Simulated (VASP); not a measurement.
# InGa3As4 (P1) in VASP: single point with HSE06

Aim: the single point of InGa3As4 with HSE06.

Program: VASP 6.6.1. These are calculated values, not measurements. Logs are shortened: lines on timing, memory, paths and dates and some standing lists are left out, and cuts for length are marked.

## (1) The cell of the first run

The typed cell holds 64 atoms: a = 11.530 Å, b = 11.530 Å, c = 11.530 Å, α = 90.00°, β = 90.00°, γ = 90.00°.

## (2) Single point, HSE06

POSCAR reads:

```
InGa3As4
1.0
   11.5299480000      0.0000000000      0.0000000000
    0.0000000000     11.5299480000      0.0000000000
    0.0000000000      0.0000000000     11.5299480000
In Ga As
8 24 32
Direct
    0.0041440000      0.9986230000      0.9986390000
    0.0011470000      0.5023810000      0.0015980000
    0.5011610000      0.5034420000      0.0006670000
    0.5016720000      0.5025930000      0.5008140000
    0.7510640000      0.2512040000      0.9950490000
    0.2488410000      0.4987520000      0.7488760000
    0.7501770000      0.9971810000      0.2540780000
    0.4961400000      0.2489390000      0.2522520000
    0.0019400000      0.9995230000      0.5016110000
    0.9988890000      0.5004430000      0.4985090000
    0.4960730000      0.9959060000      0.9958180000
    0.4974690000      0.9968660000      0.5033310000
    0.2492240000      0.2447000000      0.9997550000
    0.2459130000      0.2447440000      0.4994850000
    0.2520180000      0.7546090000      0.0005740000
    0.2468000000      0.7533130000      0.4970850000
    0.7546740000      0.2499000000      0.5038470000
    0.7478960000      0.7493920000      0.9978560000
    0.7511620000      0.7502590000      0.5013320000
    0.2498640000      0.9977530000      0.2516440000
    0.2513760000      0.9986950000      0.7476450000
    0.2460250000      0.5020240000      0.2513670000
    0.7473910000      0.9973030000      0.7452430000
    0.7548610000      0.5035990000      0.2549860000
    0.7515900000      0.5017050000      0.7455670000
    0.0043640000      0.2526030000      0.2571820000
    0.9994240000      0.2469310000      0.7428600000
    0.0013160000      0.7482050000      0.2530420000
    0.9968080000      0.7514420000      0.7448670000
    0.4993510000      0.2421190000      0.7466020000
    0.4975220000      0.7514120000      0.2496930000
    0.5018840000      0.7563120000      0.7498700000
    0.1303620000      0.1297090000      0.1338830000
    0.1251910000      0.1218490000      0.6246270000
    0.1320230000      0.6337380000      0.1302530000
    0.1182350000      0.6300730000      0.6172210000
    0.6174160000      0.1168630000      0.1163950000
    0.6250950000      0.1220860000      0.6216470000
    0.6320680000      0.6306430000      0.1335040000
    0.6308130000      0.6335720000      0.6316530000
    0.3608730000      0.3762970000      0.1238400000
    0.3744350000      0.3601490000      0.6218480000
    0.3747260000      0.8766800000      0.1248640000
    0.3740850000      0.8740070000      0.6245010000
    0.8760050000      0.3748380000      0.1383510000
    0.8773900000      0.3771800000      0.6245640000
    0.8759620000      0.8617630000      0.1243580000
    0.8743270000      0.8766210000      0.6220890000
    0.3684170000      0.1158370000      0.3824020000
    0.3742070000      0.1218810000      0.8741530000
    0.3679380000      0.6302180000      0.3694580000
    0.3757640000      0.6389720000      0.8738530000
    0.8831450000      0.1298150000      0.3829790000
    0.8753510000      0.1215430000      0.8594790000
    0.8764350000      0.6266040000      0.3775480000
    0.8693420000      0.6297870000      0.8680500000
    0.1267100000      0.3772610000      0.3786530000
    0.1218270000      0.3597360000      0.8742080000
    0.1225200000      0.8765800000      0.3742360000
    0.1308930000      0.8679780000      0.8661570000
    0.6383730000      0.3745640000      0.3760550000
    0.6224160000      0.3759620000      0.8585580000
    0.6170640000      0.8679100000      0.3830720000
    0.6252920000      0.8765970000      0.8747420000
```

INCAR.step1 reads:

```
PREC = Accurate
ENCUT = 520
EDIFF = 1E-5
ISMEAR = -1
SIGMA = 0.05
LREAL = Auto
LASPH = True
NELM = 100
ALGO = Normal
ISIF = 2
LWAVE = True
NBANDS = 326
GGA = PE
LUSENCCL = False
```

INCAR.step2 reads:

```
PREC = Accurate
ENCUT = 520
EDIFF = 1E-6
ISMEAR = -1
SIGMA = 0.05
LREAL = Auto
LASPH = True
NELM = 100
ALGO = Normal
ISIF = 2
LWAVE = False
LCHARG = True
GGA = PE
LHFCALC = True
HFSCREEN = 0.2079
PRECFOCK = Fast
LELF = True
LVHAR = True
NBANDS = 326
ISTART = 1
LUSENCCL = False
```

KPOINTS reads:

```
Automatic mesh
0
Gamma
  1 1 1
```

Potentials or basis: VASP PAW PBE potentials, release 64 (In_d, Ga_d, As).

Launch:

```console
> cat potpaw_PBE.64/In_d/POTCAR potpaw_PBE.64/Ga_d/POTCAR potpaw_PBE.64/As/POTCAR > POTCAR
> cp INCAR.step1 INCAR
> mpirun -np 1 vasp_gam > vasp.out
> cp INCAR.step2 INCAR
> mpirun -np 1 vasp_gam > vasp.out
```

OUTCAR:

```text
PREC = Accurate
   ENCUT = 520
   EDIFF = 1E-6
   ISMEAR = -1
   LREAL = Auto
   LASPH = True
   NELM = 100
   ISIF = 2
   GGA = PE
   LHFCALC = True
   HFSCREEN = 0.2079
   PRECFOCK = Fast
   ISTART = 1

 ion  position               nearest neighbor table
   1  0.004  0.999  0.999-  60 2.60  47 2.60  54 2.61  33 2.61
   2  0.001  0.502  0.002-  45 2.59  35 2.60  58 2.61  56 2.62
   3  0.501  0.503  0.001-  52 2.58  39 2.60  41 2.60  62 2.61
   4  0.502  0.503  0.501-  61 2.59  40 2.60  42 2.61  51 2.61
   5  0.751  0.251  0.995-  37 2.59  54 2.59  62 2.60  45 2.61
   6  0.249  0.499  0.749-  42 2.61  58 2.61  52 2.61  36 2.62
[... 56 lines left out ...]
  63  0.617  0.868  0.383-  12 2.46  31 2.46  19 2.47   7 2.61
  64  0.625  0.877  0.875-  32 2.45  11 2.46  23 2.48  18 2.48

  LATTYP: Found a simple cubic cell.
 ALAT       =    11.5299480000

  Lattice vectors:

 A1 = (  11.5299480000,   0.0000000000,   0.0000000000)
 A2 = (   0.0000000000,  11.5299480000,   0.0000000000)
 A3 = (   0.0000000000,   0.0000000000,  11.5299480000)

Analysis of symmetry for initial positions (statically):
=====================================================================
 Subroutine PRICEL returns:
 Original cell was already a primitive cell.

 Routine SETGRP: Setting up the symmetry group for a
 simple cubic supercell.

 Subroutine GETGRP returns: Found  1 space group operations
 (whereof  1 operations were pure point group operations)
 out of a pool of 48 trial point group operations.

The static configuration has the point symmetry C_1 .

Analysis of symmetry for dynamics (positions and initial velocities):
=====================================================================
 Subroutine PRICEL returns:
 Original cell was already a primitive cell.

 Routine SETGRP: Setting up the symmetry group for a
 simple cubic supercell.

 Subroutine GETGRP returns: Found  1 space group operations
 (whereof  1 operations were pure point group operations)
 out of a pool of 48 trial point group operations.

The dynamic configuration has the point symmetry C_1 .

 Subroutine INISYM returns: Found  1 space group operations
 (whereof  1 operations are pure point group operations),
 and found     1 'primitive' translations

----------------------------------------------------------------------------------------

                                     Primitive cell

  volume of cell :    1532.7878

  direct lattice vectors                    reciprocal lattice vectors
    11.529948000  0.000000000  0.000000000     0.086730660  0.000000000  0.000000000
     0.000000000 11.529948000  0.000000000     0.000000000  0.086730660  0.000000000
     0.000000000  0.000000000 11.529948000     0.000000000  0.000000000  0.086730660

  length of vectors
    11.529948000 11.529948000 11.529948000     0.086730660  0.086730660  0.086730660

  position of ions in fractional coordinates (direct lattice)
     0.004144000  0.998623000  0.998639000
     0.001147000  0.502381000  0.001598000
     0.501161000  0.503442000  0.000667000
     0.501672000  0.502593000  0.500814000
     0.751064000  0.251204000  0.995049000
     0.248841000  0.498752000  0.748876000
[... 56 lines left out ...]
     0.617064000  0.867910000  0.383072000
     0.625292000  0.876597000  0.874742000

  ion indices of the primitive-cell ions
   primitive index   ion index
                 1           1
                 2           2
                 3           3
                 4           4
                 5           5
                 6           6
[... 56 lines left out ...]
                63          63
                64          64

----------------------------------------------------------------------------------------

 KPOINTS: Automatic mesh

Automatic generation of k-mesh.
 Grid dimensions read from file:
 generate k-points for:    1    1    1

 Generating k-lattice:

  Cartesian coordinates                     Fractional coordinates (reciprocal lattice)
     0.086730660  0.000000000  0.000000000     1.000000000  0.000000000  0.000000000
     0.000000000  0.086730660  0.000000000     0.000000000  1.000000000  0.000000000
     0.000000000  0.000000000  0.086730660     0.000000000  0.000000000  1.000000000

  Length of vectors
     0.086730660  0.086730660  0.086730660

  Shift w.r.t. Gamma in fractional coordinates (k-lattice)
     0.000000000  0.000000000  0.000000000

 Subroutine IBZKPT returns following result:
 ===========================================

 Found      1 irreducible k-points:

 Following reciprocal coordinates:
            Coordinates               Weight
  0.000000  0.000000  0.000000      1.000000
   k-points           NKPTS =      1   k-points in BZ     NKDIM =      1   number of bands    NBANDS=    326
   number of dos      NEDOS =    301   number of ions     NIONS =     64
   total plane-waves  NPLWV = 729000
   dimension x,y,z NGX =    90 NGY =   90 NGZ =   90
   dimension x,y,z NGXF=   180 NGYF=  180 NGZF=  180
   ions per type =               8  24  32
   NGX,Y,Z   is equivalent  to a cutoff of  12.98, 12.98, 12.98 a.u.
   NGXF,Y,Z  is equivalent  to a cutoff of  25.95, 25.95, 25.95 a.u.
 SYSTEM =  unknown system
   PREC   = accura    normal or accurate (medium, high low for compatibility)
   ISTART =      1    job   : 0-new  1-cont  2-samecut
   ICHARG =      0    charge: 1-file 2-atom 10-const
   ISPIN  =      1    spin polarized calculation?
   LNONCOLLINEAR =      F non collinear calculations
   LSORBIT =      F    spin-orbit coupling
   LASPH  =      T    aspherical Exc in radial PAW
   ENCUT  =  520.0 eV  38.22 Ry    6.18 a.u.  21.44 21.44 21.44*2*pi/ulx,y,z
   NELM   =    100;   NELMIN=  2; NELMDL=  0     # of ELM steps
   EDIFF  = 0.1E-05   stopping-criterion for ELM
   LREAL  =      T    real-space projection
   EDIFFG = 0.1E-04   stopping-criterion for IOM
   NSW    =      0    number of steps for IOM
   IBRION =     -1    ionic relax: 0-MD 1-quasi-New 2-CG
   NFREE  =      0    steps in history (QN), initial steepest desc. (CG)
   ISIF   =      2    stress and relaxation
   ISYM   =      3    0-nonsym 1-usesym 2-fastsym
   POTIM  = 0.5000    time-step for ionic-motion
   TEBEG  =    0.0;   TEEND  =   0.0 temperature during run
   PSTRESS=    0.0 pullay stress
   NELECT =     576.0000    total number of electrons
   NUPDOWN=      -1.0000    fix difference up-down
   EMIN   =  10.00;   EMAX   =-10.00  energy-range for DOS
   EFERMI =   0.00;   METHOD = LEGACY
   ISMEAR =    -1;   SIGMA  =   0.05  broadening in eV -4-tet -1-fermi 0-gaus
   EFERMI_NEDOS =   21; number of points for ismear=-14 and -15
   IALGO  =     38    algorithm
   IMIX   =      1    mixing-type and parameters
     AMIX     =   0.40;   BMIX     =  1.00
     AMIX_MAG =   1.60;   BMIX_MAG =  1.00
  volume/ion in A,a.u.               =      23.95       161.62
  Fermi-wavevector in a.u.,A,eV,Ry     =   1.181376  2.232478 18.988975  1.395650
  Thomas-Fermi vector in A             =   2.317651
   LORBIT       =      0    0 simple, 1 ext, 2 COOP (PROOUT), +10 PAW based schemes
   GGA     = PE    functional components
   LHFCALC =     T    Hartree Fock is set to
   PRECFOCK=fast      Normal, Fast or Accurate (Low or Medium for compatibility)
   ENCUT4O =  -1.0   cutoff for four orbital integrals eV
   NKREDX  =     1    reduce k-point grid by
   NKREDY  =     1    reduce k-point grid by
   NKREDZ  =     1    reduce k-point grid by
   AEXX    =    0.2500 exact exchange contribution
   HFSCREEN=    0.2079 screening length (either q_TF or 0.3 A-1)
   HFSCREENC=   0.2079 screening length for correlation (either q_TF or 0.3 A-1)
   ENCUTFOCK=  -1.0 apply spherical cutoff to Coloumb kernel
   IVDW    =     0    specifies the selected vdW correction
   LEPSILON=     F    determine dielectric tensor
   LRPA    =     F    only Hartree local field effects (RPA)
 non-spin polarized calculation
  energy-cutoff  :      520.00
  volume of cell :     1532.79
 maximum number of plane-waves:     20674
 NGX is ok and might be reduce to    90

 number of electron     576.0000000 magnetization

 Free energy of the ion-electron system (eV)
  ---------------------------------------------------
  ext. energy  EPLUGINS =         0.00000000
  ---------------------------------------------------
  free energy    TOTEN  =      -304.83275944 eV

  energy without entropy =     -304.83267980  energy(sigma->0) =     -304.83271962

 E-fermi :   4.2353     XC(G=0):  -7.8298

 val. band max:        3.6792685613   @ k =   0.0000   0.0000   0.0000
 cond. band min:       4.7502673526   @ k =   0.0000   0.0000   0.0000
 fundamental gap:      1.0709987913
 Fermi energy:         4.2352905517

 k-point     1 :       0.0000    0.0000    0.0000
  band No.  band energies     occupation
      1     -13.8203      2.00000
      2     -13.8182      2.00000
      3     -13.8177      2.00000
      4     -13.8139      2.00000
      5     -13.8110      2.00000
      6     -13.8099      2.00000
[... 292 lines left out ...]
    299       6.1171      0.00000
    300       6.3593      0.00000
 [bands above 300 left out]

------------------------ aborting loop because EDIFF is reached ----------------------------------------

  FORCE on cell =-STRESS in cart. coord.  units (eV):
  Direction    XX          YY          ZZ          XY          YZ          ZX
  --------------------------------------------------------------------------------------
  -------------------------------------------------------------------------------------
  Total        7.5784193      7.8406887      7.8494380      0.4669981      0.3396657      0.4982228
  in kB        7.9214952      8.1956376      8.2047830      0.4881391      0.3550424      0.5207774
  external PRESSURE =       8.1073053 kB  Pullay stress =       0.0000000 kB

 VOLUME and BASIS-vectors are now :
 -----------------------------------------------------------------------------
  energy-cutoff  :      520.00
  volume of cell :     1532.79
      direct lattice vectors                 reciprocal lattice vectors
    11.529948000  0.000000000  0.000000000     0.086730660  0.000000000  0.000000000
     0.000000000 11.529948000  0.000000000     0.000000000  0.086730660  0.000000000
     0.000000000  0.000000000 11.529948000     0.000000000  0.000000000  0.086730660

 POSITION                                       TOTAL-FORCE (eV/Angst)
 -----------------------------------------------------------------------------------
      0.04778     11.51407     11.51426        -0.023176     -0.029818     -0.022663
      0.01322      5.79243      0.01842        -0.001192     -0.035840     -0.022382
      5.77836      5.80466      0.00769        -0.026181     -0.036737     -0.024243
      5.78425      5.79487      5.77436        -0.022283     -0.042729      0.003449
      8.65973      2.89637     11.47286        -0.040792     -0.051246     -0.000343
      2.86912      5.75058      8.63450        -0.025666     -0.012763     -0.037063
[... 56 lines left out ...]
      7.11472     10.00696      4.41680         0.004383      0.009689      0.019384
      7.20958     10.10712     10.08573        -0.005033     -0.004245      0.019011
 -----------------------------------------------------------------------------------
    total drift:                                0.005735     -0.033570     -0.038361

  FREE ENERGIE OF THE ION-ELECTRON SYSTEM (eV)
  ---------------------------------------------------
  free  energy   TOTEN  =      -304.8327594435 eV

  energy  without entropy=     -304.8326797966  energy(sigma->0) =     -304.83271962
```

Run time: 27 min. Hardware: 1 × NVIDIA H100 80GB with 1 thread of AMD EPYC 7R13 (Zen 3), shared host; peak memory 1.9 GiB.

What came out:

```
Free energy            : -304.8328 eV
Pressure               : 0.8 GPa
Largest force          : 0.154 eV/Å
Band gap on the k mesh : 1.07 eV
```

Forces in eV/Å, atoms in the order of the input:
```
In  -0.023 -0.030 -0.023
In  -0.001 -0.036 -0.022
In  -0.026 -0.037 -0.024
In  -0.022 -0.043  0.003
In  -0.041 -0.051  0.000
In  -0.026 -0.013 -0.037
In  -0.025 -0.003 -0.034
In   0.000 -0.046 -0.044
Ga   0.001 -0.004  0.003
Ga  -0.001  0.025  0.003
Ga  -0.010  0.000 -0.008
Ga  -0.010 -0.014 -0.030
Ga  -0.039  0.034 -0.013
Ga   0.034 -0.027  0.014
Ga  -0.010  0.006 -0.029
Ga   0.001 -0.007  0.019
Ga  -0.005  0.012 -0.011
Ga   0.035 -0.011  0.004
Ga  -0.006  0.032  0.002
Ga  -0.012  0.002  0.041
Ga  -0.009 -0.032  0.001
Ga   0.008  0.006 -0.021
Ga   0.033  0.021 -0.026
Ga  -0.001 -0.015  0.012
Ga  -0.031 -0.001  0.004
Ga  -0.007  0.013 -0.004
Ga  -0.003 -0.048  0.037
Ga  -0.011  0.037 -0.011
Ga   0.036 -0.012 -0.011
Ga  -0.011  0.046 -0.047
Ga  -0.011 -0.006  0.050
Ga  -0.025 -0.009  0.005
As  -0.027 -0.020 -0.022
As   0.001  0.004 -0.001
As  -0.025 -0.038 -0.029
As   0.028  0.040  0.033
As   0.093  0.097  0.075
As   0.006  0.015  0.022
As  -0.009 -0.015 -0.014
As  -0.034 -0.035 -0.033
As   0.031  0.049  0.016
As   0.038  0.027  0.054
As   0.016  0.006  0.000
As  -0.020 -0.015 -0.016
As  -0.016 -0.033 -0.005
As  -0.028 -0.012 -0.012
As   0.055  0.031  0.019
As   0.005 -0.004 -0.003
As   0.013  0.002  0.015
As  -0.004  0.006  0.010
As   0.047  0.034  0.014
As  -0.019 -0.027 -0.024
As  -0.050 -0.024 -0.052
As   0.021  0.052  0.026
As   0.007 -0.012  0.003
As   0.017  0.038  0.036
As  -0.018 -0.001 -0.021
As   0.051  0.026  0.061
As   0.000  0.004  0.009
As   0.023 -0.005  0.017
As  -0.009 -0.019 -0.033
As   0.027  0.038  0.013
As   0.004  0.010  0.019
As  -0.005 -0.004  0.019
```

Levels at points of the mesh, in eV from the valence-band top:
| k point | band 284 | band 285 | band 286 | band 287 | band 288 | band 289 | band 290 | band 291 | band 292 | band 293 |
| --- | --- | --- | --- | --- | --- | --- | --- | --- | --- | --- |
| (0.00, 0.00, 0.00) | -0.98 | -0.92 | -0.03 | -0.02 | 0.00 | 1.07 | 1.60 | 1.63 | 1.68 | 1.82 |

Caveat: the k points lie up to 0.54 Å⁻¹ apart; the PAW data sets were made with another functional, which shifts forces and pressure a little; spin-orbit coupling is left out, which moves the levels of the heavy elements.
